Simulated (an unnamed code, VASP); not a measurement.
# TePt in VASP and in the unnamed code

Contents of INCAR:

```
PREC = Accurate
ENCUT = 520
EDIFF = 1E-6
ISMEAR = -1
SIGMA = 0.05
LREAL = F
LASPH = T
NELM = 100
ALGO = Normal
ISIF = 2
LWAVE = F
LCHARG = F
GGA = PS
NBANDS = 24
```

The input KPOINTS:

```
Automatic mesh
0
Gamma
  8 8 8
```

POSCAR

```
TePt
1.0
    2.0076423551      1.1591128541      6.7486887082
   -2.0076423551      1.1591128541      6.7486887082
    0.0000000000     -2.3182257083      6.7486887082
Pt Te
2 2
Direct
    0.1296666667      0.1296666667      0.1296666667
    0.8703333333      0.8703333333      0.8703333333
    0.4020000000      0.4020000000      0.4020000000
    0.5980000000      0.5980000000      0.5980000000
```

Contents of input.yaml:

```yaml
crystal:
  lattice:
    - [2.0076423551, 1.1591128541, 6.7486887082]
    - [-2.0076423551, 1.1591128541, 6.7486887082]
    - [0.0, -2.3182257083, 6.7486887082]
  atoms:
    - { symbol: Pt, position: [0.1296666667, 0.1296666667, 0.1296666667] }
    - { symbol: Pt, position: [0.8703333333, 0.8703333333, 0.8703333333] }
    - { symbol: Te, position: [0.402, 0.402, 0.402] }
    - { symbol: Te, position: [0.598, 0.598, 0.598] }
hamiltonian:
  xc: pbesol
  pseudopotentials: { kind: paw }
kpoints:
  mp_grid: { grid: [8, 8, 8] }
scf:
  occupations: { method: fermi_dirac, width: 0.05 }
output:
  forces: true
  stress: true
  eigenvalues: true
  write_density: true
  write_potential: true
  elf: true
  volumetric_format: npy
```

Alike in both runs: task single point; functional PBEsol; k mesh 8 × 8 × 8; occupations fermi-dirac, width 0.05 eV; no spin polarisation.

|  | VASP | unnamed code |
| --- | --- | --- |
| version | VASP 6.6.1 | unnamed code |
| potentials or method | VASP PAW PBE potentials, release 64 (Pt, Te) | unnamed-code PAW |
| plane-wave cutoff (eV) | 520 | 420 |
| valence electrons in the cell | 32 | 68 |

The unnamed code gave:

| Item | Value |
| --- | --- |
| gap on the k mesh at the Fermi level (eV) | none |
| pressure (GPa) | -4.9 |
| traceless stress, the component that is largest in VASP (GPa) | 0.67 |
| rms of the force components (eV/Å) | 0.163 |

Question: What did VASP give for the same quantities?

Answer: gap on the k mesh at the Fermi level (eV): none; pressure (GPa): -5.1; traceless stress, the component that is largest in VASP (GPa): 0.69; rms of the force components (eV/Å): 0.165.

VASP's potentials were made for PBE, not for PBEsol. Atom by atom the forces differ by 0.003 eV/Å (rms over components). A gap of «none» marks a metal or a gap that the smearing closes. VASP's potentials hold 32 valence electrons a cell and the unnamed code's 68, so a difference there can come from the potentials and not from the codes.

Neither program's run includes spin-orbit coupling.

Time and hardware:

- unnamed code: 9.9 s of wall time on 1 thread of an Intel Xeon at 2.3 GHz, started by `dft run input.yaml --threads 1 --pin off --max-ram 3584MiB --backend cpu --events-out ev --progress --plain --runs-dir out`.

Each run was timed once on a shared host, so it is rough. A run may also have computed things that aren't shown. The unnamed code was a development build. These times show the scale of the cost.
